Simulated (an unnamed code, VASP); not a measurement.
## Two plane-wave programs on ZnS

File POSCAR:

```
ZnS
1.0
    3.8087369172      0.0000000000      0.0000000000
   -1.9043684586      3.2984629266      0.0000000000
    0.0000000000      0.0000000000     12.4664651906
Zn S
4 4
Direct
    0.0000000000      0.0000000000     -0.0209374620
    0.0000000000      0.0000000000      0.4790625380
    0.3333333333      0.6666666667      0.2711271071
    0.6666666667      0.3333333333      0.7711271071
    0.0000000000      0.0000000000      0.1821039795
    0.0000000000      0.0000000000      0.6821039795
    0.3333333333      0.6666666667      0.4427015597
    0.6666666667      0.3333333333      0.9427015597
```

The input INCAR.step1:

```
PREC = Accurate
ENCUT = 520
ISMEAR = 0
SIGMA = 0.05
LREAL = F
LASPH = T
NELM = 100
NBANDS = 46
GGA = PE
ALGO = Normal
EDIFF = 1E-4
LWAVE = T
LCHARG = F
```

The input INCAR.step2:

```
PREC = Accurate
ENCUT = 520
EDIFF = 1E-7
ISMEAR = 0
SIGMA = 0.05
LREAL = F
LASPH = T
NELM = 100
ALGO = Normal
ISIF = 2
LWAVE = F
LCHARG = F
METAGGA = R2SCAN
LMIXTAU = T
NBANDS = 46
ISTART = 1
```

The input KPOINTS:

```
regular mesh
0
Gamma
  6 6 2
```

Input for the unnamed code:

```yaml
crystal:
  lattice:
    - [3.8087369172, 0.0, 0.0]
    - [-1.9043684586, 3.2984629266, 0.0]
    - [0.0, 0.0, 12.4664651906]
  atoms:
    - { symbol: Zn, position: [0.0, 0.0, -0.020937462] }
    - { symbol: Zn, position: [0.0, 0.0, 0.479062538] }
    - { symbol: Zn, position: [0.3333333333, 0.6666666667, 0.2711271071] }
    - { symbol: Zn, position: [0.6666666667, 0.3333333333, 0.7711271071] }
    - { symbol: S, position: [0.0, 0.0, 0.1821039795] }
    - { symbol: S, position: [0.0, 0.0, 0.6821039795] }
    - { symbol: S, position: [0.3333333333, 0.6666666667, 0.4427015597] }
    - { symbol: S, position: [0.6666666667, 0.3333333333, 0.9427015597] }
basis:
  ecutwfc: 500
kpoints:
  mp_grid: { grid: [6, 6, 2] }
hamiltonian:
  xc: r2scan
scf:
  occupations: { method: gaussian, width: 0.05 }
output:
  forces: true
  stress: true
  eigenvalues: true
```

Change from the starting cell: mode 12 (196.1 1/cm) frozen in, largest displacement +0.263 Å.

Alike in both runs: task single point; functional r2SCAN; k mesh 6 × 6 × 2; occupations gaussian, width 0.05 eV; no spin polarisation.

|  | VASP | unnamed code |
| --- | --- | --- |
| version | VASP 6.6.1 | unnamed code |
| potentials or method | VASP PAW PBE potentials, release 64 (Zn, S) | scalar-relativistic, plane waves, PAW |
| plane-wave cutoff (eV) | 520 | 500 |
| valence electrons in the cell | 72 | 72 |

VASP gave:

```
gap on the k mesh at the Fermi level (eV)                     : 1.86
least direct gap on the mesh (eV)                             : 1.86
pressure (GPa)                                                : 1.6
traceless stress, the component that is largest in VASP (GPa) : 0.49
rms of the force components (eV/Å)                            : 1.112
```

Question: Estimate the unnamed code's values.

Answer: gap on the k mesh at the Fermi level (eV): 1.87; least direct gap on the mesh (eV): 1.87; pressure (GPa): 1.5; traceless stress, the component that is largest in VASP (GPa): 0.44; rms of the force components (eV/Å): 1.094.

VASP's potentials were made for PBE, not for r2SCAN. Atom by atom the forces differ by 0.019 eV/Å (rms over components).

How long it took:

- unnamed code: 10 s of wall time on 2 threads of an Intel Xeon Platinum 8259CL (Skylake/Cascade Lake), started by `dft run input.yaml --threads 2 --pin off --max-ram 5120MiB --backend cpu --events-out ev --progress --plain --runs-dir out`.

Each run was timed once on a shared host, so it is rough. A run may also have computed things that aren't shown. The unnamed code was a development build. These times show the scale of the cost.
